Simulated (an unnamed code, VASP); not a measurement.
**Cu3O2 in VASP and in the unnamed code**

INCAR

```
SYSTEM = Cu3O2
  PREC = Accurate
  ENCUT = 520
  EDIFF = 1E-7
  ISMEAR = 0
  SIGMA = 0.1
  LREAL = .False.
  LASPH = .True.
  NELM = 150
  ALGO = Normal
  ISIF = 2
  LWAVE = .False.
  LCHARG = .True.
  ISPIN = 2
  MAGMOM = 1 1 1 0 0
  LORBIT = 11
  LMAXMIX = 4
  GGA = PE
  LELF = .True.
  LVHAR = .True.
  NBANDS = 34
```

KPOINTS

```
regular mesh
0
Gamma
  6 6 6
  0 0 0
```

The input POSCAR:

```
Cu3O2
1.0
    2.9630035000      1.7106909000      2.1957922000
   -2.9630035000      1.7106909000      2.1957922000
    0.0000000000     -3.4213818000      2.1957922000
Cu O
3 2
Direct
    0.5000000000      0.0000000000      0.0000000000
    0.0000000000      0.5000000000      0.0000000000
    0.0000000000      0.0000000000      0.5000000000
    0.2629700000      0.2629700000      0.2629700000
    0.7370300000      0.7370300000      0.7370300000
```

Input for the unnamed code:

```yaml
crystal:
  lattice:
    - [2.9630035, 1.7106909, 2.1957922]
    - [-2.9630035, 1.7106909, 2.1957922]
    - [0.0, -3.4213818, 2.1957922]
  atoms:
    - { symbol: Cu, position: [0.5, 0.0, 0.0], spin: 1.0 }
    - { symbol: Cu, position: [0.0, 0.5, 0.0], spin: 1.0 }
    - { symbol: Cu, position: [0.0, 0.0, 0.5], spin: 1.0 }
    - { symbol: O, position: [0.26297, 0.26297, 0.26297] }
    - { symbol: O, position: [0.73703, 0.73703, 0.73703] }
basis:
  ecutwfc: 420
kpoints:
  mp_grid: { grid: [6, 6, 6] }
hamiltonian:
  xc: pbe
scf:
  occupations: { method: gaussian, width: 0.1 }
  lower_state_search: "off"
output:
  forces: true
  stress: true
  eigenvalues: true
  populations: true
magnetization:
  spin_polarized: true
```

Alike in both runs: task single point; functional PBE; k mesh 6 × 6 × 6; occupations gaussian, width 0.1 eV; collinear spin.

```csv
,VASP,unnamed code
version,VASP 6.6.1,unnamed code
potentials or method,"VASP PAW PBE potentials, release 64 (Cu, O)","scalar-relativistic, plane waves, PAW"
plane-wave cutoff (eV),520,420
valence electrons in the cell,45,69
```

|  | VASP | unnamed code | unnamed code less VASP |
| --- | --- | --- | --- |
| gap on the k mesh at the Fermi level (eV) | none | none | - |
| pressure (GPa) | 0.9 | 0.1 | -0.80 |
| traceless stress, the component that is largest in VASP (GPa) | -0.68 | -0.14 | +0.543 |
| rms of the force components (eV/Å) | 0.034 | 0.004 | -0.0300 |
| net moment per atom (μB) | 0.14 | 0.14 | 0.000 |
| size of the moment on the site where the two differ most (μB) | 0.17 | 0.16 | -0.007 |

Site moments also hang on the region over which each program counts them. Atom by atom the forces differ by 0.030 eV/Å (rms over components). A gap of «none» marks a metal or a gap that the smearing closes. The functional is the same, so the differences come from potentials, cutoffs and numerics. VASP's potentials hold 45 valence electrons a cell and the unnamed code's 69, so a difference there can come from the potentials and not from the codes.

Time and hardware:

- unnamed code: 25 s of wall time on 1 thread of an Intel Xeon Platinum 8488C (Sapphire Rapids), started by `dft run input.yaml --threads 1 --pin off --max-ram 3072MiB --backend cpu --events-out ev --progress --plain --runs-dir out`.

Each time is that of a single run on a shared host, so it is rough. A run may also have computed things that aren't shown. The unnamed code was a development build.
